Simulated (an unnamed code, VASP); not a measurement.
Two plane-wave programs on Bi2S3

File INCAR:

```
PREC     = Accurate       # precision mode
ENCUT    = 520            # plane-wave cutoff, eV
EDIFF    = 1E-8           # SCF threshold, eV
ISMEAR   = -1             # smearing method
SIGMA    = 0.02           # smearing width, eV
LREAL    = Auto         
LASPH    = T              # aspherical terms in the spheres
NELM     = 100            # most SCF steps
ALGO     = Normal         # electronic algorithm
ISIF     = 2              # what is computed and relaxed
LWAVE    = F              # write WAVECAR
LCHARG   = F              # write CHGCAR
GGA      = PE             # functional
LEFG     = T            
NBANDS   = 112            # bands
KPAR     = 4
```

Contents of KPOINTS:

```
Automatic mesh
0
Gamma
  3 7 3
```

File POSCAR:

```
Bi2S3
1.0
   11.3450000000      0.0000000000      0.0000000000
    0.0000000000      3.9940000000      0.0000000000
    0.0000000000      0.0000000000     11.1930000000
Bi S
8 12
Direct
    0.4835000000      0.2500000000      0.3257000000
    0.0165000000      0.7500000000      0.8257000000
    0.9835000000      0.2500000000      0.1743000000
    0.5165000000      0.7500000000      0.6743000000
    0.3407000000      0.7500000000      0.0339000000
    0.1593000000      0.2500000000      0.5339000000
    0.8407000000      0.7500000000      0.4661000000
    0.6593000000      0.2500000000      0.9661000000
    0.2835000000      0.2500000000      0.1943000000
    0.2165000000      0.7500000000      0.6943000000
    0.7835000000      0.2500000000      0.3057000000
    0.7165000000      0.7500000000      0.8057000000
    0.5495000000      0.7500000000      0.1286000000
    0.9505000000      0.2500000000      0.6286000000
    0.0495000000      0.7500000000      0.3714000000
    0.4505000000      0.2500000000      0.8714000000
    0.3767000000      0.7500000000      0.4414000000
    0.1233000000      0.2500000000      0.9414000000
    0.8767000000      0.7500000000      0.0586000000
    0.6233000000      0.2500000000      0.5586000000
```

Input for the unnamed code:

```yaml
crystal:
  lattice:
    - [11.345, 0.0, 0.0]
    - [0.0, 3.994, 0.0]
    - [0.0, 0.0, 11.193]
  atoms:
    - { symbol: Bi, position: [0.4835, 0.25, 0.3257] }
    - { symbol: Bi, position: [0.0165, 0.75, 0.8257] }
    - { symbol: Bi, position: [0.9835, 0.25, 0.1743] }
    - { symbol: Bi, position: [0.5165, 0.75, 0.6743] }
    - { symbol: Bi, position: [0.3407, 0.75, 0.0339] }
    - { symbol: Bi, position: [0.1593, 0.25, 0.5339] }
    - { symbol: Bi, position: [0.8407, 0.75, 0.4661] }
    - { symbol: Bi, position: [0.6593, 0.25, 0.9661] }
    - { symbol: S, position: [0.2835, 0.25, 0.1943] }
    - { symbol: S, position: [0.2165, 0.75, 0.6943] }
    - { symbol: S, position: [0.7835, 0.25, 0.3057] }
    - { symbol: S, position: [0.7165, 0.75, 0.8057] }
    - { symbol: S, position: [0.5495, 0.75, 0.1286] }
    - { symbol: S, position: [0.9505, 0.25, 0.6286] }
    - { symbol: S, position: [0.0495, 0.75, 0.3714] }
    - { symbol: S, position: [0.4505, 0.25, 0.8714] }
    - { symbol: S, position: [0.3767, 0.75, 0.4414] }
    - { symbol: S, position: [0.1233, 0.25, 0.9414] }
    - { symbol: S, position: [0.8767, 0.75, 0.0586] }
    - { symbol: S, position: [0.6233, 0.25, 0.5586] }
kpoints:
  mp_grid: { grid: [3, 7, 3] }
scf:
  occupations: { method: fermi_dirac, width: 0.02 }
hamiltonian:
  xc: pbe
  pseudopotentials: { kind: paw }
output:
  forces: true
  stress: true
  populations: true
  efg:
    quadrupole_moments_barn: { Bi: -0.516, S: -0.0694 }
    contact_densities: true
```

Alike in both runs: task electric field gradients; functional PBE; k mesh 3 × 7 × 3; occupations fermi-dirac, width 0.02 eV; no spin polarisation.

|  | VASP | unnamed code |
| --- | --- | --- |
| version | VASP 6.6.1 | unnamed code |
| potentials or method | VASP PAW PBE potentials, release 64 (Bi_d, S) | plane-wave PAW, scalar-relativistic |
| plane-wave cutoff (eV) | 520 | 420 |
| valence electrons in the cell | 192 | 192 |

The unnamed code gave:

- gap on the k mesh at the Fermi level (eV): 1.40
- pressure (GPa): 1.5
- traceless stress, the component that is largest in VASP (GPa): 0.40
- rms of the force components (eV/Å): 0.094
- size of Vzz on the site where it differs most (V/Å²): 242.2

Problem. What did VASP give for the same quantities?

Solution. gap on the k mesh at the Fermi level (eV): 1.40; pressure (GPa): 1.4; traceless stress, the component that is largest in VASP (GPa): 0.41; rms of the force components (eV/Å): 0.091; size of Vzz on the site where it differs most (V/Å²): 239.0.

Atom by atom the forces differ by 0.005 eV/Å (rms over components).

Neither program's run includes spin-orbit coupling.

Run times:

- unnamed code: 72 s of wall time on 2 threads of an Intel Xeon at 2.5 GHz (Skylake/Cascade Lake), started by `dft run input.yaml --threads 2 --pin off --max-ram 5120MiB --backend cpu --events-out ev --progress --plain --runs-dir out`.

Each time is that of a single run on a shared host, so it is rough. A time includes anything else that the run computed. The unnamed code was a development build.
